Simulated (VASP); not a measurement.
TiO: single point with r2SCAN+U

Crystal: TiO.

```
Ti O
1.0
     2.57708    0.00000    0.00000
    -1.28854    2.47980    0.00000
     0.00000    0.00000    5.57054
Ti O
2 2
Direct
  0.33333 0.66667 0.25000
  0.66667 0.33333 0.75000
  0.00000 0.00000 0.00000
  0.00000 0.00000 0.50000
```

This cell differs from its parent crystal: strain -0.1000 x Voigt [1, 0, 0, 0, 0, 0].

- Program: VASP 6.6.1
- Task: single point
- Functional: r2SCAN
- Potentials or basis: VASP PAW PBE potentials, release 64 (Ti_sv, O)
- Cutoff: 520 eV
- k mesh: 12 × 12 × 6
- Occupations: gaussian, width 0.03 eV
- Spin: no spin polarisation
- Hubbard terms: Ti d U = 4.0 eV
- Dipole correction: no
- Further INCAR settings: ALGO = Normal; EDIFF = 1e-07; NBANDS = 26

| Property | Result |
| --- | --- |
| Pressure | 40.3 GPa |
| Largest force | 0.329 eV/Å |
| Band gap on the k mesh | zero (bands 18 and 19 overlap by 0.45 eV) |

Forces in eV/Å, atoms in the order of the input:
```
Ti   0.000 -0.329  0.000
Ti   0.000  0.329  0.000
O    0.000  0.000  0.000
O    0.000  0.000  0.000
```

Stress tensor (GPa, compression positive):
```
72.30  0.00  0.00
 0.00 21.11  0.00
 0.00  0.00 27.58
```

Levels at points of the mesh, in eV from the Fermi level:
```tsv
k point	band 16	band 17	band 18	band 19	band 20	band 21
(0.00, 0.00, 0.00)	-5.31	-2.68	-0.64	-0.32	1.00	1.78
(0.50, 0.00, 0.00)	-6.21	-2.96	0.01	1.65	2.32	2.66
(0.00, 0.50, 0.00)	-5.38	-3.25	-0.86	2.21	2.73	3.25
(0.00, 0.00, 0.50)	-5.50	-1.09	-1.09	0.54	0.54	1.78
(0.50, 0.00, 0.50)	-6.83	-1.42	-1.42	2.67	2.67	3.07
(0.00, 0.50, 0.50)	-5.90	-1.98	-1.98	2.99	2.99	3.20
```

Eigenvalues of the final occupation matrices:
```csv
site,spin,trace,eigenvalues
site 1 d,1,1.01,0.09 0.10 0.24 0.25 0.33
site 1 d,2,1.01,0.09 0.10 0.24 0.25 0.33
site 2 d,1,1.01,0.09 0.10 0.24 0.25 0.33
site 2 d,2,1.01,0.09 0.10 0.24 0.25 0.33
```

Wall time 6.5 min on 1 thread of Intel(R) Xeon(R) 6975P-C (Granite Rapids), on a shared host, peak memory 0.25 GiB.

Caveat: the cell differs from its parent crystal (strain -0.1000 x Voigt [1, 0, 0, 0, 0, 0]); the stress differs along the axes, from 21 to 72 GPa; the PAW data sets were made with another functional, which shifts forces and pressure a little; U without spin polarisation on a metal has little footing.
